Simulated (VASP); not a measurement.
# FeI3 (Pm-3m) in VASP: further runs

Runs on FeI3. Level: PBE. Tasks: single point.

All numbers are computed with VASP 6.6.1; they aren't measurements. Logs are shortened: lines on timing, memory, paths and dates and some standing lists are left out, and cuts for length are marked.

**1. The cell of the first run**

It takes space group Pm-3m (No. 221, cubic). The conventional cell has a = 5.516 Å, b = 5.516 Å, c = 5.516 Å, α = 90.00°, β = 90.00°, γ = 90.00°. Fe (site symmetry m-3m) has 6 I at 2.76 Å within 3.6 Å. Within 3.6 Å of I (site symmetry 4/mmm) lie 2 Fe at 2.76 Å.

**2. Single point, PBE**

INCAR

```
SYSTEM = FeI3
PREC     = Accurate       ! precision mode
ENCUT    = 520            ! plane-wave cutoff, eV
EDIFF    = 1E-6           ! SCF threshold, eV
ISMEAR   = 0              ! smearing method
SIGMA    = 0.05           ! smearing width, eV
LREAL    = .False.        ! projectors in reciprocal space
LASPH    = .True.         ! aspherical terms in the spheres
NELM     = 80             ! most SCF steps
ALGO     = Normal         ! electronic algorithm
ISIF     = 2              ! what is computed and relaxed
LWAVE    = .False.        ! write WAVECAR
LCHARG   = .True.         ! write CHGCAR
GGA      = PE             ! functional
LELF     = .True.         ! ELF
LVHAR    = .True.       
NBANDS   = 22             ! bands
```

KPOINTS

```
regular mesh
0
Gamma
  6 6 6
  0 0 0
```

POSCAR

```
FeI3
1.0
    5.5163773291      0.0000000000      0.0000000000
    0.0000000000      5.5163773291      0.0000000000
    0.0000000000      0.0000000000      5.5163773291
Fe I
1 3
Direct
    0.0000000000      0.0000000000      0.0000000000
    0.5000000000      0.0000000000      0.0000000000
    0.0000000000      0.0000000000      0.5000000000
    0.0000000000      0.5000000000      0.0000000000
```

Potentials or basis: VASP PAW PBE potentials, release 64 (Fe, I).

Launch:

```
> cat potpaw_PBE.64/Fe/POTCAR potpaw_PBE.64/I/POTCAR > POTCAR
> mpirun -np 1 vasp_std > vasp.out
```

OUTCAR:

```text
SYSTEM = FeI3
   PREC = Accurate
   ENCUT = 520
   EDIFF = 1E-6
   ISMEAR = 0
   LREAL = .False.
   LASPH = .True.
   NELM = 80
   ISIF = 2
   GGA = PE

 ion  position               nearest neighbor table
   1  0.000  0.000  0.000-   2 2.76   3 2.76   4 2.76   3 2.76   4 2.76   2 2.76
   2  0.500  0.000  0.000-   1 2.76   1 2.76
   3  0.000  0.000  0.500-   1 2.76   1 2.76
   4  0.000  0.500  0.000-   1 2.76   1 2.76

  LATTYP: Found a simple cubic cell.
 ALAT       =     5.5163773291

  Lattice vectors:

 A1 = (   5.5163773291,   0.0000000000,   0.0000000000)
 A2 = (   0.0000000000,   5.5163773291,   0.0000000000)
 A3 = (   0.0000000000,   0.0000000000,   5.5163773291)

Analysis of symmetry for initial positions (statically):
=====================================================================
 Subroutine PRICEL returns:
 Original cell was already a primitive cell.

 Routine SETGRP: Setting up the symmetry group for a
 simple cubic supercell.

 Subroutine GETGRP returns: Found 48 space group operations
 (whereof 48 operations were pure point group operations)
 out of a pool of 48 trial point group operations.

The static configuration has the point symmetry O_h .

Analysis of symmetry for dynamics (positions and initial velocities):
=====================================================================
 Subroutine PRICEL returns:
 Original cell was already a primitive cell.

 Routine SETGRP: Setting up the symmetry group for a
 simple cubic supercell.

 Subroutine GETGRP returns: Found 48 space group operations
 (whereof 48 operations were pure point group operations)
 out of a pool of 48 trial point group operations.

The dynamic configuration has the point symmetry O_h .

 Subroutine INISYM returns: Found 48 space group operations
 (whereof 48 operations are pure point group operations),
 and found     1 'primitive' translations

----------------------------------------------------------------------------------------

                                     Primitive cell

  volume of cell :     167.8657

  direct lattice vectors                    reciprocal lattice vectors
     5.516377329  0.000000000  0.000000000     0.181278390  0.000000000  0.000000000
     0.000000000  5.516377329  0.000000000     0.000000000  0.181278390  0.000000000
     0.000000000  0.000000000  5.516377329     0.000000000  0.000000000  0.181278390

  length of vectors
     5.516377329  5.516377329  5.516377329     0.181278390  0.181278390  0.181278390

  position of ions in fractional coordinates (direct lattice)
     0.000000000  0.000000000  0.000000000
     0.500000000  0.000000000  0.000000000
     0.000000000  0.000000000  0.500000000
     0.000000000  0.500000000  0.000000000

  ion indices of the primitive-cell ions
   primitive index   ion index
                 1           1
                 2           2
                 3           3
                 4           4

----------------------------------------------------------------------------------------

 KPOINTS: regular mesh

Automatic generation of k-mesh.
 Grid dimensions read from file:
 generate k-points for:    6    6    6

 Generating k-lattice:

  Cartesian coordinates                     Fractional coordinates (reciprocal lattice)
     0.030213065  0.000000000  0.000000000     0.166666667  0.000000000  0.000000000
     0.000000000  0.030213065  0.000000000     0.000000000  0.166666667  0.000000000
     0.000000000  0.000000000  0.030213065     0.000000000  0.000000000  0.166666667

  Length of vectors
     0.030213065  0.030213065  0.030213065

  Shift w.r.t. Gamma in fractional coordinates (k-lattice)
     0.000000000  0.000000000  0.000000000

 Subroutine IBZKPT returns following result:
 ===========================================

 Found     20 irreducible k-points:

 Following reciprocal coordinates:
            Coordinates               Weight
  0.000000  0.000000  0.000000      1.000000
  0.166667  0.000000  0.000000      6.000000
  0.333333  0.000000  0.000000      6.000000
  0.500000  0.000000  0.000000      3.000000
  0.166667  0.166667  0.000000     12.000000
  0.333333  0.166667  0.000000     24.000000
[... 12 lines left out ...]
  0.500000  0.500000  0.333333      6.000000
  0.500000  0.500000  0.500000      1.000000
   k-points           NKPTS =     20   k-points in BZ     NKDIM =     20   number of bands    NBANDS=     22
   number of dos      NEDOS =    301   number of ions     NIONS =      4
   total plane-waves  NPLWV =  74088
   dimension x,y,z NGX =    42 NGY =   42 NGZ =   42
   dimension x,y,z NGXF=    84 NGYF=   84 NGZF=   84
   ions per type =               1   3
   NGX,Y,Z   is equivalent  to a cutoff of  12.66, 12.66, 12.66 a.u.
   NGXF,Y,Z  is equivalent  to a cutoff of  25.31, 25.31, 25.31 a.u.
 SYSTEM =  FeI3
   PREC   = accura    normal or accurate (medium, high low for compatibility)
   ISTART =      0    job   : 0-new  1-cont  2-samecut
   ICHARG =      2    charge: 1-file 2-atom 10-const
   ISPIN  =      1    spin polarized calculation?
   LNONCOLLINEAR =      F non collinear calculations
   LSORBIT =      F    spin-orbit coupling
   LASPH  =      T    aspherical Exc in radial PAW
   ENCUT  =  520.0 eV  38.22 Ry    6.18 a.u.  10.26 10.26 10.26*2*pi/ulx,y,z
   NELM   =     80;   NELMIN=  2; NELMDL= -5     # of ELM steps
   EDIFF  = 0.1E-05   stopping-criterion for ELM
   LREAL  =      F    real-space projection
   EDIFFG = 0.1E-04   stopping-criterion for IOM
   NSW    =      0    number of steps for IOM
   IBRION =     -1    ionic relax: 0-MD 1-quasi-New 2-CG
   NFREE  =      0    steps in history (QN), initial steepest desc. (CG)
   ISIF   =      2    stress and relaxation
   ISYM   =      2    0-nonsym 1-usesym 2-fastsym
   POTIM  = 0.5000    time-step for ionic-motion
   TEBEG  =    0.0;   TEEND  =   0.0 temperature during run
   PSTRESS=    0.0 pullay stress
   NELECT =      29.0000    total number of electrons
   NUPDOWN=      -1.0000    fix difference up-down
   EMIN   =  10.00;   EMAX   =-10.00  energy-range for DOS
   EFERMI =   0.00;   METHOD = LEGACY
   ISMEAR =     0;   SIGMA  =   0.05  broadening in eV -4-tet -1-fermi 0-gaus
   EFERMI_NEDOS =   21; number of points for ismear=-14 and -15
   IALGO  =     38    algorithm
   IMIX   =      4    mixing-type and parameters
     AMIX     =   0.40;   BMIX     =  1.00
     AMIX_MAG =   1.60;   BMIX_MAG =  1.00
  volume/ion in A,a.u.               =      41.97       283.20
  Fermi-wavevector in a.u.,A,eV,Ry     =   0.911773  1.723002 11.310939  0.831331
  Thomas-Fermi vector in A             =   2.036092
   LORBIT       =      0    0 simple, 1 ext, 2 COOP (PROOUT), +10 PAW based schemes
   GGA     = PE    functional components
   LHFCALC =     F    Hartree Fock is set to
   AEXX    =    0.0000 exact exchange contribution
   IVDW    =     0    specifies the selected vdW correction
   LEPSILON=     F    determine dielectric tensor
   LRPA    =     F    only Hartree local field effects (RPA)
 non-spin polarized calculation
 Gauss-broadening in eV      SIGMA  =   0.05
  energy-cutoff  :      520.00
  volume of cell :      167.87
 maximum number of plane-waves:      4632
 NGX is ok and might be reduce to    42
   NGX = 21   NGY = 21   NGZ = 21

 number of electron      28.9999996 magnetization

 Free energy of the ion-electron system (eV)
  ---------------------------------------------------
  ext. energy  EPLUGINS =         0.00000000
  ---------------------------------------------------
  free energy    TOTEN  =       -11.08795745 eV

  energy without entropy =      -11.06123250  energy(sigma->0) =      -11.07459497

 E-fermi :   1.3241     XC(G=0):  -7.4721

 val. band max:        1.3143166740   @ k =   0.5000   0.3333   0.0000
 cond. band min:       1.3254950691   @ k =   0.3333   0.3333   0.0000
 fundamental gap:      0.0111783951
 Fermi energy:         1.3241209013

 k-point     1 :       0.0000    0.0000    0.0000
  band No.  band energies     occupation
      1     -11.3713      2.00000
      2     -10.2905      2.00000
      3     -10.2905      2.00000
      4      -2.2393      2.00000
      5      -2.2393      2.00000
      6      -2.2393      2.00000
[... 14 lines left out ...]
     21       7.8599      0.00000
     22       8.1330      0.00000

 k-point     2 :       0.1667    0.0000    0.0000
  band No.  band energies     occupation
      1     -11.3137      2.00000
      2     -10.3515      2.00000
      3     -10.2883      2.00000
      4      -2.2856      2.00000
      5      -2.1759      2.00000
      6      -2.1759      2.00000
[... 14 lines left out ...]
     21       8.2103      0.00000
     22       8.2283      0.00000

 k-point     3 :       0.3333    0.0000    0.0000
  band No.  band energies     occupation
      1     -11.1667      2.00000
      2     -10.5056      2.00000
      3     -10.2839      2.00000
      4      -2.3597      2.00000
      5      -2.0208      2.00000
      6      -2.0208      2.00000
[... 14 lines left out ...]
     21       8.4042      0.00000
     22       8.9942      0.00000

 k-point     4 :       0.5000    0.0000    0.0000
  band No.  band energies     occupation
      1     -11.0565      2.00000
      2     -10.6196      2.00000
      3     -10.2816      2.00000
      4      -2.3874      2.00000
      5      -1.9191      2.00000
      6      -1.9191      2.00000
[... 14 lines left out ...]
     21       8.5359      0.00000
     22       9.2256      0.00000

 k-point     5 :       0.1667    0.1667    0.0000
  band No.  band energies     occupation
      1     -11.2571      2.00000
      2     -10.3737      2.00000
      3     -10.3199      2.00000
      4      -2.4790      2.00000
      5      -2.1115      2.00000
      6      -1.9950      2.00000
[... 317 lines left out ...]
 k-point    18 :       0.5000    0.3333    0.3333
  band No.  band energies     occupation
      1     -10.7160      2.00000
      2     -10.5938      2.00000
      3     -10.5140      2.00000
      4      -3.8521      2.00000
      5      -1.5872      2.00000
      6      -1.5425      2.00000
[... 14 lines left out ...]
     21       7.8889      0.00000
     22       8.7632      0.00000

 k-point    19 :       0.5000    0.5000    0.3333
  band No.  band energies     occupation
      1     -10.6138      2.00000
      2     -10.5895      2.00000
      3     -10.5895      2.00000
      4      -4.0372      2.00000
      5      -1.7172      2.00000
      6      -1.5516      2.00000
[... 14 lines left out ...]
     21       7.0943      0.00000
     22       9.5636      0.00000

 k-point    20 :       0.5000    0.5000    0.5000
  band No.  band energies     occupation
      1     -10.5852      2.00000
      2     -10.5852      2.00000
      3     -10.5852      2.00000
      4      -4.2331      2.00000
      5      -1.7070      2.00000
      6      -1.7070      2.00000
[... 14 lines left out ...]
     21       6.4927      0.00000
     22      10.2038      0.00000

------------------------ aborting loop because EDIFF is reached ----------------------------------------

  FORCE on cell =-STRESS in cart. coord.  units (eV):
  Direction    XX          YY          ZZ          XY          YZ          ZX
  --------------------------------------------------------------------------------------
  -------------------------------------------------------------------------------------
  Total       -2.6509890     -2.6509890     -2.6509890      0.0000000     -0.0000000      0.0000000
  in kB      -25.3021031    -25.3021031    -25.3021031      0.0000000     -0.0000000      0.0000000
  external PRESSURE =     -25.3021031 kB  Pullay stress =       0.0000000 kB

 VOLUME and BASIS-vectors are now :
 -----------------------------------------------------------------------------
  energy-cutoff  :      520.00
  volume of cell :      167.87
      direct lattice vectors                 reciprocal lattice vectors
     5.516377329  0.000000000  0.000000000     0.181278390  0.000000000  0.000000000
     0.000000000  5.516377329  0.000000000     0.000000000  0.181278390  0.000000000
     0.000000000  0.000000000  5.516377329     0.000000000  0.000000000  0.181278390

 POSITION                                       TOTAL-FORCE (eV/Angst)
 -----------------------------------------------------------------------------------
      0.00000      0.00000      0.00000         0.000000      0.000000      0.000000
      2.75819      0.00000      0.00000         0.000000      0.000000      0.000000
      0.00000      0.00000      2.75819         0.000000      0.000000      0.000000
      0.00000      2.75819      0.00000         0.000000      0.000000      0.000000
 -----------------------------------------------------------------------------------
    total drift:                               -0.000000     -0.000000     -0.000000

  FREE ENERGIE OF THE ION-ELECTRON SYSTEM (eV)
  ---------------------------------------------------
  free  energy   TOTEN  =       -11.0879574478 eV

  energy  without entropy=      -11.0612325015  energy(sigma->0) =      -11.07459497
```

Run time: 42 s. Hardware: 1 thread of Intel Xeon 6975P-C (Granite Rapids), shared host; peak memory 0.28 GiB.

What came out:

| Item | Value |
| --- | --- |
| Free energy | -11.0880 eV |
| Pressure | -2.5 GPa |
| Band gap on the k mesh | zero (an odd number of electrons rules out a gap without spin polarisation) |

Levels at points of the mesh, in eV from the Fermi level:
```csv
k point,band 12,band 13,band 14,band 15,band 16,band 17
"(0.00, 0.00, 0.00)",-0.67,-0.49,-0.49,-0.49,-0.41,-0.41
"(0.50, 0.00, 0.00)",-0.67,-0.67,-0.41,0.06,0.06,0.10
"(0.50, 0.50, 0.00)",-0.25,-0.02,0.07,0.07,0.07,2.01
"(0.50, 0.50, 0.50)",-0.01,0.08,0.08,0.08,2.02,2.02
```

Caveat: spin-orbit coupling is left out, which moves the levels of the heavy elements; an odd number of electrons without spin polarisation forces a metal; a magnetic or distorted state may lie lower; the run has no spin polarisation; semilocal functionals often make such compounds metallic where correlation or magnetic order opens a gap, which also shifts bond lengths.

**3. Single point, PBE, collinear spin, ferromagnetic start (41.97 Å³/atom)**

INCAR

```
ALGO     = Normal         # electronic algorithm
EDIFF    = 1E-6           # SCF threshold, eV
ENCUT    = 520            # plane-wave cutoff, eV
GGA      = PE             # functional
ISIF     = 2              # what is computed and relaxed
ISMEAR   = 0              # smearing method
ISPIN    = 2              # spin polarisation
LASPH    = T              # aspherical terms in the spheres
LCHARG   = T              # write CHGCAR
LELF     = T              # ELF
LMAXMIX  = 4              # l up to which the mixer works
LORBIT   = 11             # projections on sites
LREAL    = F              # projectors in reciprocal space
LVHAR    = T            
LWAVE    = F              # write WAVECAR
MAGMOM   = 3.53 0 0 0     # initial moments
NBANDS   = 26             # bands
NELM     = 150            # most SCF steps
PREC     = Accurate       # precision mode
SIGMA    = 0.05           # smearing width, eV
```

KPOINTS

```
k-points
0
Gamma
  6 6 6
```

POSCAR is that of step 2.

Potentials or basis: VASP PAW PBE potentials, release 64 (Fe, I).

Launch:

```
> cat potpaw_PBE.64/Fe/POTCAR potpaw_PBE.64/I/POTCAR > POTCAR
> mpirun -np 1 vasp_std > vasp.out
```

Wall time 84 s (1 thread of Intel Xeon 6975P-C (Granite Rapids), shared host); peak memory 0.38 GiB.

The run converged. Its results:

| Property | Result |
| --- | --- |
| Free energy | -12.3884 eV |
| Pressure | -0.1 GPa |
| Net moment | 3.97 μB per cell |
| Site moments | Fe +3.17; I +0.15 μB |
| Valence electrons inside the program's atomic spheres | Fe 6.66; I 4.27 |

Levels at points of the mesh, in eV from the Fermi level:
Spin up:
| k point | band 12 | band 13 | band 14 | band 15 | band 16 | band 17 | band 18 | band 19 | band 20 | band 21 |
| --- | --- | --- | --- | --- | --- | --- | --- | --- | --- | --- |
| (0.00, 0.00, 0.00) | -1.15 | -1.15 | -1.15 | -0.70 | -0.70 | -0.70 | 0.85 | 4.61 | 6.31 | 6.31 |
| (0.50, 0.00, 0.00) | -1.84 | -1.39 | -1.31 | -1.31 | -0.87 | -0.87 | 4.02 | 5.53 | 5.95 | 6.68 |
| (0.50, 0.50, 0.00) | -1.74 | -1.74 | -1.28 | -1.28 | -0.11 | 0.63 | 5.31 | 5.31 | 5.90 | 6.55 |
| (0.50, 0.50, 0.50) | -2.14 | -0.10 | -0.10 | -0.10 | 0.65 | 0.65 | 4.59 | 4.59 | 4.59 | 4.66 |
Spin down:
```csv
k point,band 9,band 10,band 11,band 12,band 13,band 14,band 15,band 16
"(0.00, 0.00, 0.00)",-0.95,-0.54,-0.54,-0.54,-0.43,-0.43,-0.28,-0.28
"(0.50, 0.00, 0.00)",-1.89,-1.19,-0.69,-0.69,-0.42,-0.27,0.07,0.44
"(0.50, 0.50, 0.00)",-1.87,-1.55,-1.55,-0.26,0.10,0.41,0.45,0.45
"(0.50, 0.50, 0.50)",-2.95,0.11,0.11,0.11,0.42,0.42,0.42,2.02
```

Caveat: spin-orbit coupling is left out, which moves the levels of the heavy elements; semilocal functionals often make such compounds metallic where correlation or magnetic order opens a gap, which also shifts bond lengths.

**4. Single point, PBE, collinear spin, ferromagnetic start**

INCAR

```
SYSTEM = FeI3
  PREC = Accurate
  ENCUT = 520
  EDIFF = 1E-6
  ISMEAR = 0
  SIGMA = 0.05
  LREAL = .False.
  LASPH = .True.
  NELM = 150
  ALGO = Normal
  ISIF = 2
  LWAVE = .False.
  LCHARG = .False.
  ISPIN = 2
  MAGMOM = 0.5 0 0 0
  LORBIT = 11
  LMAXMIX = 4
  GGA = PE
  NBANDS = 26
```

KPOINTS

```
regular mesh
0
Gamma
  6 6 6
  0 0 0
```

POSCAR is that of step 3.

Launch:

```
> cat potpaw_PBE.64/Fe/POTCAR potpaw_PBE.64/I/POTCAR > POTCAR
> mpirun -np 1 vasp_std > vasp.out
```

It took 88 s on 1 thread of Intel Xeon 6975P-C (Granite Rapids), shared host; peak memory 0.38 GiB.

It converged, with:

```
Free energy                                           : -12.3884 eV
Pressure                                              : -0.1 GPa
Net moment                                            : 3.97 μB per cell
Site moments                                          : Fe +3.17; I +0.15 μB
Valence electrons inside the program's atomic spheres : Fe 6.66; I 4.27
```

Levels at points of the mesh, in eV from the Fermi level:
Spin up:
```tsv
k point	band 12	band 13	band 14	band 15	band 16	band 17	band 18	band 19	band 20	band 21
(0.00, 0.00, 0.00)	-1.15	-1.15	-1.15	-0.70	-0.70	-0.70	0.85	4.61	6.31	6.31
(0.50, 0.00, 0.00)	-1.84	-1.38	-1.31	-1.31	-0.87	-0.87	4.02	5.53	5.95	6.68
(0.50, 0.50, 0.00)	-1.74	-1.74	-1.28	-1.28	-0.11	0.63	5.31	5.31	5.90	6.55
(0.50, 0.50, 0.50)	-2.14	-0.10	-0.10	-0.10	0.65	0.65	4.59	4.59	4.59	4.66
```
Spin down:
```
           k point  band 8  band 9  band 10  band 11  band 12  band 13  band 14  band 15  band 16  band 17
(0.00, 0.00, 0.00)   -0.95   -0.95    -0.54    -0.54    -0.54    -0.43    -0.43    -0.28    -0.28    -0.28
(0.50, 0.00, 0.00)   -1.89   -1.89    -1.19    -0.69    -0.69    -0.42    -0.27     0.07     0.44     0.44
(0.50, 0.50, 0.00)   -1.87   -1.87    -1.55    -1.55    -0.26     0.10     0.41     0.45     0.45     2.00
(0.50, 0.50, 0.50)   -2.95   -2.95     0.11     0.11     0.11     0.42     0.42     0.42     2.02     2.02
```

Caveat: spin-orbit coupling is left out, which moves the levels of the heavy elements; semilocal functionals often make such compounds metallic where correlation or magnetic order opens a gap, which also shifts bond lengths.
